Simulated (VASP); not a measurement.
# Fe (P6_3/mmc) in VASP: single point with PBE

Aim: the single point of Fe with PBE.

Everything below comes from runs of VASP 6.6.1. Logs are shortened: lines on timing, memory, paths and dates and some standing lists are left out, and cuts for length are marked.

## (1) The cell of the first run

Symmetry: P6_3/mmc, No. 194, hexagonal system. Conventional cell: a = 2.528 Å, b = 2.528 Å, c = 4.381 Å, α = 90.00°, β = 90.00°, γ = 120.00°. Fe (site symmetry -6m2) has 12 Fe at 2.53 to 2.63 Å within 3.3 Å.

This isn't the form of Fe at room conditions, which is bcc.

## (2) Single point, PBE, non-collinear spin, typed start, spin-orbit coupling

INCAR

```
SYSTEM = Fe
PREC     = Accurate       ! precision mode
ENCUT    = 520            ! plane-wave cutoff, eV
EDIFF    = 1E-6           ! SCF threshold, eV
ISMEAR   = 0              ! smearing method
SIGMA    = 0.05           ! smearing width, eV
LREAL    = .False.        ! projectors in reciprocal space
LASPH    = .True.         ! aspherical terms in the spheres
NELM     = 150            ! most SCF steps
ALGO     = Fast           ! electronic algorithm
ISIF     = 2              ! what is computed and relaxed
LWAVE    = .False.        ! write WAVECAR
LCHARG   = .True.         ! write CHGCAR
MAGMOM   = 0 0 2.5 0 0 2.5 ! initial moments
LORBIT   = 11             ! projections on sites
LSORBIT  = .True.         ! spin-orbit coupling
GGA_COMPAT= .False.      
LORBMOM  = .True.       
LMAXMIX  = 4              ! l up to which the mixer works
GGA      = PE             ! functional
LVHAR    = .True.       
NBANDS   = 28             ! bands
```

KPOINTS

```
regular mesh
0
Gamma
  18 18 10
  0 0 0
```

POSCAR

```
Fe
1.0
    2.5275150695      0.0000000000      0.0000000000
   -1.2637575347      2.1888922586      0.0000000000
    0.0000000000      0.0000000000      4.3806118562
Fe
2
Direct
    0.3333333333      0.6666666667      0.7500000000
    0.6666666667      0.3333333333      0.2500000000
```

Potentials or basis: VASP PAW PBE potentials, release 64 (Fe).

Run with:

```console
$ cat potpaw_PBE.64/Fe/POTCAR > POTCAR
$ mpirun -np 1 vasp_ncl > vasp.out
```

OUTCAR:

```text
SYSTEM = Fe
   PREC = Accurate
   ENCUT = 520
   EDIFF = 1E-6
   ISMEAR = 0
   LREAL = .False.
   LASPH = .True.
   NELM = 150
   ISIF = 2
   LORBIT = 11
   LSORBIT = .True.
   GGA = PE

 ion  position               nearest neighbor table
   1  0.333  0.667  0.750-   2 2.63   2 2.63   2 2.63   2 2.63   2 2.63   2 2.63
   2  0.667  0.333  0.250-   1 2.63   1 2.63   1 2.63   1 2.63   1 2.63   1 2.63

  LATTYP: Found a hexagonal cell.
 ALAT       =     2.5275150695
 C/A-ratio  =     1.7331694315

  Lattice vectors:

 A1 = (   2.5275150695,   0.0000000000,   0.0000000000)
 A2 = (  -1.2637575347,   2.1888922586,   0.0000000000)
 A3 = (   0.0000000000,   0.0000000000,   4.3806118562)

Analysis of symmetry for initial positions (statically):
=====================================================================
 Subroutine PRICEL returns:
 Original cell was already a primitive cell.

 Routine SETGRP: Setting up the symmetry group for a
 hexagonal supercell.

 Subroutine GETGRP returns: Found 24 space group operations
 (whereof 12 operations were pure point group operations)
 out of a pool of 24 trial point group operations.

The static configuration has the point symmetry D_3d.
 The point group associated with its full space group is D_6h.

Analysis of symmetry for dynamics (positions and initial velocities):
=====================================================================
 Subroutine PRICEL returns:
 Original cell was already a primitive cell.

 Routine SETGRP: Setting up the symmetry group for a
 hexagonal supercell.

 Subroutine GETGRP returns: Found 24 space group operations
 (whereof 12 operations were pure point group operations)
 out of a pool of 24 trial point group operations.

The dynamic configuration has the point symmetry D_3d.
 The point group associated with its full space group is D_6h.

Analysis of structural, dynamic, and magnetic symmetry:
=====================================================================
 Subroutine PRICEL returns:
 Original cell was already a primitive cell.

 Routine SETGRP: Setting up the symmetry group for a
 hexagonal supercell.

 Subroutine GETGRP returns: Found 12 space group operations
 (whereof  6 operations were pure point group operations)
 out of a pool of 24 trial point group operations.

The overall configuration has the point symmetry S_6 .
 The point group associated with its full space group is C_6h.

 Subroutine INISYM returns: Found 12 space group operations
 (whereof  6 operations are pure point group operations),
 and found     1 'primitive' translations

----------------------------------------------------------------------------------------

                                     Primitive cell

  volume of cell :      24.2356

  direct lattice vectors                    reciprocal lattice vectors
     2.527515070  0.000000000  0.000000000     0.395645514  0.228426044  0.000000000
    -1.263757535  2.188892259  0.000000000     0.000000000  0.456852089  0.000000000
     0.000000000  0.000000000  4.380611856     0.000000000  0.000000000  0.228278613

  length of vectors
     2.527515070  2.527515069  4.380611856     0.456852089  0.456852089  0.228278613

  position of ions in fractional coordinates (direct lattice)
     0.333333333  0.666666667  0.750000000
     0.666666667  0.333333333  0.250000000

  ion indices of the primitive-cell ions
   primitive index   ion index
                 1           1
                 2           2

----------------------------------------------------------------------------------------

 KPOINTS: regular mesh

Automatic generation of k-mesh.
 Grid dimensions read from file:
 generate k-points for:   18   18   10

 Generating k-lattice:

  Cartesian coordinates                     Fractional coordinates (reciprocal lattice)
     0.021980306  0.012690336  0.000000000     0.055555556  0.000000000  0.000000000
     0.000000000  0.025380672  0.000000000     0.000000000  0.055555556  0.000000000
     0.000000000  0.000000000  0.022827861     0.000000000  0.000000000  0.100000000

  Length of vectors
     0.025380672  0.025380672  0.022827861

  Shift w.r.t. Gamma in fractional coordinates (k-lattice)
     0.000000000  0.000000000  0.000000000

 Subroutine IBZKPT returns following result:
[... 62 lines left out ...]
   EMIN   =  10.00;   EMAX   =-10.00  energy-range for DOS
   EFERMI =   0.00;   METHOD = LEGACY
   ISMEAR =     0;   SIGMA  =   0.05  broadening in eV -4-tet -1-fermi 0-gaus
   EFERMI_NEDOS =   21; number of points for ismear=-14 and -15
   IALGO  =     68    algorithm
   IMIX   =      4    mixing-type and parameters
     AMIX     =   0.40;   BMIX     =  1.00
     AMIX_MAG =   1.60;   BMIX_MAG =  1.00
  volume/ion in A,a.u.               =      12.12        81.77
  Fermi-wavevector in a.u.,A,eV,Ry     =   1.425489  2.693784 27.647293  2.032019
  Thomas-Fermi vector in A             =   2.545868
   LORBIT       =     11    0 simple, 1 ext, 2 COOP (PROOUT), +10 PAW based schemes
   GGA     = PE    functional components
   LHFCALC =     F    Hartree Fock is set to
   AEXX    =    0.0000 exact exchange contribution
   IVDW    =     0    specifies the selected vdW correction
   LEPSILON=     F    determine dielectric tensor
   LRPA    =     F    only Hartree local field effects (RPA)
 RMM-DIIS sequential band-by-band and
 Gauss-broadening in eV      SIGMA  =   0.05
  energy-cutoff  :      520.00
  volume of cell :       24.24
 maximum number of plane-waves:      1332
   NGX =  9   NGY =  9   NGZ = 17

 number of electron      15.9999998 magnetization      -0.0000000     -0.0000000      5.1834137

 number of electron      15.9999998 magnetization      -0.0000000      0.0000000      5.1833723

 number of electron      15.9999998 magnetization       0.0000000      0.0000000      5.1833705

 Free energy of the ion-electron system (eV)
  ---------------------------------------------------
  ext. energy  EPLUGINS =         0.00000000
  ---------------------------------------------------
  free energy    TOTEN  =       -16.10678473 eV

  energy without entropy =      -16.10318959  energy(sigma->0) =      -16.10498716

 E-fermi :   5.4208     XC(G=0): -12.7324

 val. band max:        5.4204279396   @ k =  -0.3889  -0.4444  -0.3000
 cond. band min:       5.4231284351   @ k =   0.4444   0.0000   0.1000
 fundamental gap:      0.0027004955
 Fermi energy:         5.4207775292

 k-point     1 :       0.0000    0.0000    0.0000
  band No.  band energies     occupation
      1      -2.9353      1.00000
      2      -2.6420      1.00000
      3       0.5752      1.00000
      4       1.8280      1.00000
      5       2.8211      1.00000
      6       3.0221      1.00000
[... 733 lines left out ...]
     27      15.0112      0.00000
     28      15.6263      0.00000

 [... further k-points ...]

------------------------ aborting loop because EDIFF is reached ----------------------------------------

  FORCE on cell =-STRESS in cart. coord.  units (eV):
  Direction    XX          YY          ZZ          XY          YZ          ZX
  --------------------------------------------------------------------------------------
  -------------------------------------------------------------------------------------
  Total       -0.1244990     -0.1244990     -0.1110628      0.0000008      0.0000000      0.0000000
  in kB       -8.2304498     -8.2304498     -7.3421986      0.0000504      0.0000000      0.0000000
  external PRESSURE =      -7.9343661 kB  Pullay stress =       0.0000000 kB

 VOLUME and BASIS-vectors are now :
 -----------------------------------------------------------------------------
  energy-cutoff  :      520.00
  volume of cell :       24.24
      direct lattice vectors                 reciprocal lattice vectors
     2.527515070  0.000000000  0.000000000     0.395645514  0.228426044  0.000000000
    -1.263757535  2.188892259  0.000000000     0.000000000  0.456852089  0.000000000
     0.000000000  0.000000000  4.380611856     0.000000000  0.000000000  0.228278613

 POSITION                                       TOTAL-FORCE (eV/Angst)
 -----------------------------------------------------------------------------------
     -0.00000      1.45926      3.28546        -0.000000      0.000000      0.000000
      1.26376      0.72963      1.09515         0.000000     -0.000000      0.000000
 -----------------------------------------------------------------------------------
    total drift:                               -0.000000      0.000000      0.000000

  FREE ENERGIE OF THE ION-ELECTRON SYSTEM (eV)
  ---------------------------------------------------
  free  energy   TOTEN  =       -16.1067847347 eV

  energy  without entropy=      -16.1031895934  energy(sigma->0) =      -16.10498716

 orbital moment (x)

 # of ion     p       d       tot
 ----------------------------------------
  1         0.000  -0.000  -0.000
  2         0.000   0.000   0.000
 ----------------------------------------
            0.000   0.000   0.000

 orbital moment (y)

 # of ion     p       d       tot
 ----------------------------------------
  1        -0.000  -0.000  -0.000
  2        -0.000  -0.000  -0.000
 ----------------------------------------
           -0.000  -0.000  -0.000

 orbital moment (z)

 # of ion     p       d       tot
 ----------------------------------------
  1         0.000   0.067   0.067
  2         0.000   0.067   0.067
 ----------------------------------------
            0.000   0.134   0.134

 Spin-Orbit-Coupling matrix elements

 Ion:    1  E_soc:     -0.0129878
 l=   1
     0.0000000    -0.0003047    -0.0002881
    -0.0003047     0.0000000    -0.0003047
    -0.0002881    -0.0003047     0.0000000
 l=   2
     0.0000000    -0.0004320     0.0000000    -0.0004320    -0.0014329
    -0.0004320     0.0000000    -0.0010968    -0.0002416    -0.0004320
     0.0000000    -0.0010968     0.0000000    -0.0010968     0.0000000
    -0.0004320    -0.0002416    -0.0010968     0.0000000    -0.0004320
    -0.0014329    -0.0004320     0.0000000    -0.0004320     0.0000000
 l=   3
     0.0000000     0.0000000     0.0000000     0.0000000     0.0000000     0.0000000     0.0000000
     0.0000000     0.0000000     0.0000000     0.0000000     0.0000000     0.0000000     0.0000000
     0.0000000     0.0000000     0.0000000     0.0000000     0.0000000     0.0000000     0.0000000
     0.0000000     0.0000000     0.0000000     0.0000000     0.0000000     0.0000000     0.0000000
     0.0000000     0.0000000     0.0000000     0.0000000     0.0000000     0.0000000     0.0000000
     0.0000000     0.0000000     0.0000000     0.0000000     0.0000000     0.0000000     0.0000000
     0.0000000     0.0000000     0.0000000     0.0000000     0.0000000     0.0000000     0.0000000

 Ion:    2  E_soc:     -0.0129878
 l=   1
     0.0000000    -0.0003047    -0.0002881
    -0.0003047     0.0000000    -0.0003047
    -0.0002881    -0.0003047     0.0000000
 l=   2
     0.0000000    -0.0004320     0.0000000    -0.0004320    -0.0014329
    -0.0004320     0.0000000    -0.0010968    -0.0002416    -0.0004320
     0.0000000    -0.0010968     0.0000000    -0.0010968     0.0000000
    -0.0004320    -0.0002416    -0.0010968     0.0000000    -0.0004320
    -0.0014329    -0.0004320     0.0000000    -0.0004320     0.0000000
 l=   3
     0.0000000     0.0000000     0.0000000     0.0000000     0.0000000     0.0000000     0.0000000
     0.0000000     0.0000000     0.0000000     0.0000000     0.0000000     0.0000000     0.0000000
     0.0000000     0.0000000     0.0000000     0.0000000     0.0000000     0.0000000     0.0000000
     0.0000000     0.0000000     0.0000000     0.0000000     0.0000000     0.0000000     0.0000000
     0.0000000     0.0000000     0.0000000     0.0000000     0.0000000     0.0000000     0.0000000
     0.0000000     0.0000000     0.0000000     0.0000000     0.0000000     0.0000000     0.0000000
     0.0000000     0.0000000     0.0000000     0.0000000     0.0000000     0.0000000     0.0000000

 total charge

# of ion       s       p       d       tot
------------------------------------------
    1        0.472   0.482   6.200   7.154
    2        0.472   0.482   6.200   7.154
--------------------------------------------------
tot          0.944   0.965  12.400  14.309

 magnetization (x)

# of ion       s       p       d       tot
------------------------------------------
    1        0.000   0.000   0.000   0.000
    2        0.000  -0.000   0.000   0.000
--------------------------------------------------
tot          0.000  -0.000   0.000   0.000

 magnetization (y)

# of ion       s       p       d       tot
------------------------------------------
    1        0.000   0.000   0.000   0.000
    2        0.000  -0.000   0.000  -0.000
--------------------------------------------------
tot          0.000  -0.000   0.000  -0.000

 magnetization (z)

# of ion       s       p       d       tot
------------------------------------------
    1       -0.015  -0.034   2.627   2.579
    2       -0.015  -0.034   2.627   2.579
--------------------------------------------------
tot         -0.030  -0.067   5.255   5.158
```

It took 40 min on 1 thread of Oxide Virtual Turin-like, shared host; peak memory 0.4 GiB.

Results:

| Item | Value |
| --- | --- |
| Free energy | -16.1068 eV |
| Pressure | -0.8 GPa |
| Net moment | 5.18 μB per cell |
| Valence electrons inside the program's atomic spheres | Fe 7.15 |

Moments on the atoms (μB; x, y, z):
```
Fe  0.00 0.00 2.58
Fe  0.00 0.00 2.58
```
